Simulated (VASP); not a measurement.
# HgH2 in VASP: notebook, part 2 of 2

VASP 6.6.1.

## Step 4: Single point, PBE

Contents of INCAR:

```
SYSTEM = HgH2
PREC = Accurate
ENCUT = 500
EDIFF = 1E-6
ISMEAR = 0
SIGMA = 0.1
LREAL = .FALSE.
LASPH = .TRUE.
NELM = 120
ALGO = Normal
ISIF = 2
LWAVE = .FALSE.
LCHARG = .FALSE.
GGA = PE
NBANDS = 14
GGA_COMPAT = .FALSE.
```

Contents of KPOINTS:

```
regular mesh
0
G
  6 6 4
  0 0 0
```

Contents of POSCAR:

```
HgH2
1.0
    3.7077169912      0.0000000000      0.0000000000
    0.0000000000      3.7077169912      0.0000000000
    0.0000000000      0.0000000000      3.2827103770
Hg H
1 2
Direct
    0.5000000000      0.5000000000      0.7974730799
    0.5000000000      0.0000000000      0.7977743501
    0.0000000000      0.5000000000      0.7977743501
```

Potentials or basis: VASP PAW PBE potentials, release 64 (Hg, H).

Launch:

```sh
cat potpaw_PBE.64/Hg/POTCAR potpaw_PBE.64/H/POTCAR > POTCAR
mpirun -np 1 vasp_std > vasp.out
```

OUTCAR:

```text
SYSTEM = HgH2
   PREC = Accurate
   ENCUT = 500
   EDIFF = 1E-6
   ISMEAR = 0
   LREAL = .FALSE.
   LASPH = .TRUE.
   NELM = 120
   ISIF = 2
   GGA = PE

 ion  position               nearest neighbor table
   1  0.500  0.500  0.797-   2 1.85   3 1.85   2 1.85   3 1.85
   2  0.500  0.000  0.798-   1 1.85   1 1.85
   3  0.000  0.500  0.798-   1 1.85   1 1.85

  LATTYP: Found a simple tetragonal cell.
 ALAT       =     3.7077169912
 C/A-ratio  =     0.8853724232

  Lattice vectors:

 A1 = (   3.7077169912,   0.0000000000,   0.0000000000)
 A2 = (   0.0000000000,   3.7077169912,   0.0000000000)
 A3 = (   0.0000000000,   0.0000000000,   3.2827103770)

Analysis of symmetry for initial positions (statically):
=====================================================================
 Subroutine PRICEL returns:
 Original cell was already a primitive cell.

 Routine SETGRP: Setting up the symmetry group for a
 simple tetragonal supercell.

 Subroutine GETGRP returns: Found  8 space group operations
 (whereof  8 operations were pure point group operations)
 out of a pool of 16 trial point group operations.

The static configuration has the point symmetry C_4v.
[... 180 lines left out ...]
      8       5.3614      0.00000
      9       5.3614      0.00000
     10       8.0645      0.00000
     11       8.3136      0.00000
     12       8.8896      0.00000
     13      15.9652      0.00000
     14      16.3493      0.00000
[... 377 lines left out ...]
      1      -8.9171      2.00000
      2      -7.2952      2.00000
      3      -6.9753      2.00000
      4      -6.9541      2.00000
      5      -6.6488      2.00000
      6      -3.7908      2.00000
      7      -3.2698      2.00000
      8       1.1731      0.00000
      9       5.8767      0.00000
     10       7.9778      0.00000
     11       9.3654      0.00000
     12       9.4676      0.00000
     13      12.4035      0.00000
     14      14.5133      0.00000

 [... further k-points ...]

------------------------ aborting loop because EDIFF is reached ----------------------------------------

  FORCE on cell =-STRESS in cart. coord.  units (eV):
  Direction    XX          YY          ZZ          XY          YZ          ZX
  --------------------------------------------------------------------------------------
  -------------------------------------------------------------------------------------
  Total        0.1672673      0.1672673     -0.0479116      0.0000000      0.0000000      0.0000000
  in kB        5.9384888      5.9384888     -1.7010065      0.0000000      0.0000000      0.0000000
  external PRESSURE =       3.3919903 kB  Pullay stress =       0.0000000 kB

 VOLUME and BASIS-vectors are now :
 -----------------------------------------------------------------------------
  energy-cutoff  :      500.00
  volume of cell :       45.13
      direct lattice vectors                 reciprocal lattice vectors
     3.707716991  0.000000000  0.000000000     0.269707748  0.000000000  0.000000000
     0.000000000  3.707716991  0.000000000     0.000000000  0.269707748  0.000000000
     0.000000000  0.000000000  3.282710377     0.000000000  0.000000000  0.304626326

 POSITION                                       TOTAL-FORCE (eV/Angst)
 -----------------------------------------------------------------------------------
      1.85386      1.85386      2.61787         0.000000     -0.000000      0.003262
      1.85386      0.00000      2.61886         0.000000      0.000000     -0.001631
      0.00000      1.85386      2.61886         0.000000      0.000000     -0.001631
 -----------------------------------------------------------------------------------
    total drift:                                0.000000      0.000000      0.000462

  FREE ENERGIE OF THE ION-ELECTRON SYSTEM (eV)
  ---------------------------------------------------
  free  energy   TOTEN  =        -5.6230817473 eV

  energy  without entropy=       -5.6197438959  energy(sigma->0) =       -5.62141282
```

stdout:

```text
POSCAR found type information on POSCAR HgH
 POSCAR found :  2 types and       3 ions
 scaLAPACK will be used
 LDA part: xc-table for (Slater+PW92), standard interpolation
 POSCAR, INCAR and KPOINTS ok, starting setup
 FFT: planning ... GRIDC
 FFT: planning ... GRID_SOFT
 FFT: planning ... GRID
 WAVECAR not read
 entering main loop
```

Run time: 12 s. Hardware: 1 thread of Intel Xeon 8481C, shared host; peak memory 0.16 GiB.

Results:

* Free energy: -5.6231 eV
* Pressure: 0.3 GPa
* Largest force: 0.003 eV/Å
* Band gap on the k mesh: zero (bands 7 and 8 overlap by 6.32 eV)

Forces in eV/Å, atoms in the order of the input:
```
Hg   0.000  0.000  0.003
H    0.000  0.000 -0.002
H    0.000  0.000 -0.002
```

Levels at points of the mesh, in eV from the Fermi level:
```csv
k point,band 4,band 5,band 6,band 7,band 8,band 9,band 10,band 11
"(0.00, 0.00, 0.00)",-7.14,-6.92,-6.92,2.85,5.05,5.05,7.75,8.00
"(0.50, 0.00, 0.00)",-7.08,-6.91,-5.76,-5.05,6.04,6.48,6.75,9.87
"(0.50, 0.50, 0.00)",-7.06,-7.06,-4.50,-4.50,-3.47,4.78,10.35,10.35
"(0.00, 0.00, 0.50)",-7.31,-7.10,-4.97,-0.75,3.32,7.22,7.22,10.22
"(0.50, 0.00, 0.50)",-7.27,-6.96,-4.10,-3.58,0.86,5.56,7.67,9.05
"(0.50, 0.50, 0.50)",-7.32,-6.77,-3.68,-3.68,-0.78,2.54,7.36,7.51
```

Caveat: the k points lie up to 0.48 Å⁻¹ apart, too coarse for converged energies and pressures of a metal; spin-orbit coupling is left out, which moves the levels of the heavy elements.

## Step 5: Relaxation of cell and atoms, PBE

Contents of INCAR:

```
SYSTEM = HgH2
PREC = Accurate
ENCUT = 600
EDIFF = 1E-6
ISMEAR = 0
SIGMA = 0.1
LREAL = .False.
LASPH = .True.
NELM = 100
ALGO = Normal
ISIF = 3
LWAVE = .False.
LCHARG = .False.
GGA = PE
IBRION = 2
NSW = 100
EDIFFG = -0.01
```

Contents of KPOINTS:

```
Automatic mesh
0
Gamma
  12 12 14
  0 0 0
```

Contents of POSCAR:

```
HgH2
1.0
    3.7374757374      0.0000000000      0.0000000000
    0.0000000000      3.7374757374      0.0000000000
    0.0000000000      0.0000000000      3.2251867394
Hg H
1 2
Direct
    0.5000000000      0.5000000000      0.5000000000
    0.5000000000      0.0000000000      0.5000000000
    0.0000000000      0.5000000000      0.5000000000
```

Launch:

```sh
cat potpaw_PBE.64/Hg/POTCAR potpaw_PBE.64/H/POTCAR > POTCAR
mpirun -np 1 vasp_std > vasp.out
```

It took 3 min on 1 thread of Intel Xeon 8481C, shared host; peak memory 0.3 GiB.

Results (log left out):

* Free energy: -5.6075 eV
* Relaxed volume: 15.68 Å³/atom
* Relaxed cell: a = 3.748 Å, b = 3.748 Å, c = 3.349 Å, α = 90.00°, β = 90.00°, γ = 90.00°
* Space group after relaxing (to 0.1 Å): P4/mmm (No. 123)
* Energy gained by relaxing: 1.5 meV/atom
* Ionic steps: 8
* Pressure after relaxing: 0.0 GPa
* Band gap on the k mesh: zero (bands 7 and 8 overlap by 6.32 eV)

Step by step:
| step | energy change (eV) | largest force (eV/Å) | pressure (GPa) | volume (Å³) |
| --- | --- | --- | --- | --- |
| 1 | 0.0000 | 0.0000 | 0.48 | 45.05 |
| 2 | -0.0010 | 0.0000 | 0.32 | 45.35 |
| 3 | -0.0025 | 0.0000 | -0.18 | 46.24 |
| 4 | -0.0034 | 0.0000 | -0.09 | 46.35 |
| 5 | -0.0042 | 0.0000 | 0.16 | 46.62 |
| 6 | -0.0043 | 0.0000 | 0.11 | 46.81 |
| 7 | -0.0043 | 0.0000 | -0.12 | 47.28 |
| 8 | -0.0044 | 0.0000 | -0.01 | 47.04 |

Final structure:
```
Hg H
1.0
     3.74791    0.00000    0.00000
     0.00000    3.74791    0.00000
     0.00000    0.00000    3.34912
Hg H
1 2
Direct
  0.50000 0.50000 0.50000
  0.50000 0.00000 0.50000
  0.00000 0.50000 0.50000
```

Levels at points of the mesh, in eV from the Fermi level:
| k point | band 3 | band 4 | band 5 | band 6 | band 7 | band 8 | band 9 | band 10 | band 11 |
| --- | --- | --- | --- | --- | --- | --- | --- | --- | --- |
| (0.00, 0.00, 0.00) | -7.57 | -7.09 | -6.95 | -6.95 | 2.68 | 4.98 | 4.98 | 7.43 | 7.60 |
| (0.50, 0.00, 0.00) | -7.26 | -7.09 | -6.94 | -5.71 | -4.89 | 5.76 | 6.43 | 6.60 | 9.38 |
| (0.50, 0.50, 0.00) | -7.28 | -7.08 | -7.08 | -4.37 | -4.37 | -3.48 | 4.77 | 10.13 | 10.13 |
| (0.00, 0.00, 0.50) | -7.28 | -7.28 | -7.05 | -5.13 | -0.70 | 3.12 | 7.00 | 7.00 | 10.12 |
| (0.50, 0.00, 0.50) | -7.26 | -7.21 | -6.97 | -4.02 | -3.74 | 0.85 | 5.47 | 7.27 | 8.74 |
| (0.50, 0.50, 0.50) | -7.43 | -7.25 | -6.82 | -3.62 | -3.62 | -1.03 | 2.46 | 7.21 | 7.35 |

Caveat: spin-orbit coupling is left out, which moves the levels of the heavy elements.

## Step 6: Summary

| task | cell | k mesh | cutoff (eV) | smearing | gap on the mesh (eV) | pressure (GPa) | relaxed volume (Å³/atom) |
| --- | --- | --- | --- | --- | --- | --- | --- |
| relaxation of cell and atoms | relaxed from a = 3.708, b = 3.708, c = 3.283 Å, 3 atoms, atomic positions A | 6 × 6 × 6 | 500 | gaussian 0.1 eV | none | -0.2 | 15.03 |
| single point | a = 3.736, b = 3.736, c = 3.331 Å, 3 atoms, atomic positions A | 12 × 12 × 14 | 500 | methfessel-paxton 0.1 eV | none | 0.2 | - |
| single point | a = 3.708, b = 3.708, c = 3.283 Å, 3 atoms, atomic positions B | 6 × 6 × 4 | 500 | gaussian 0.1 eV | none | 0.3 | - |
| relaxation of cell and atoms | relaxed from a = 3.737, b = 3.737, c = 3.225 Å, 3 atoms, atomic positions A | 12 × 12 × 14 | 600 | gaussian 0.1 eV | none | 0.0 | 15.68 |

Alike in all rows: level PBE; potentials or basis VASP PAW PBE potentials, release 64 (Hg, H); no spin polarisation.

Caveats: some runs use coarse meshes; spin-orbit coupling is left out, which moves the levels of the heavy elements.

Absolute energies hang on the potentials; compare differences alone.
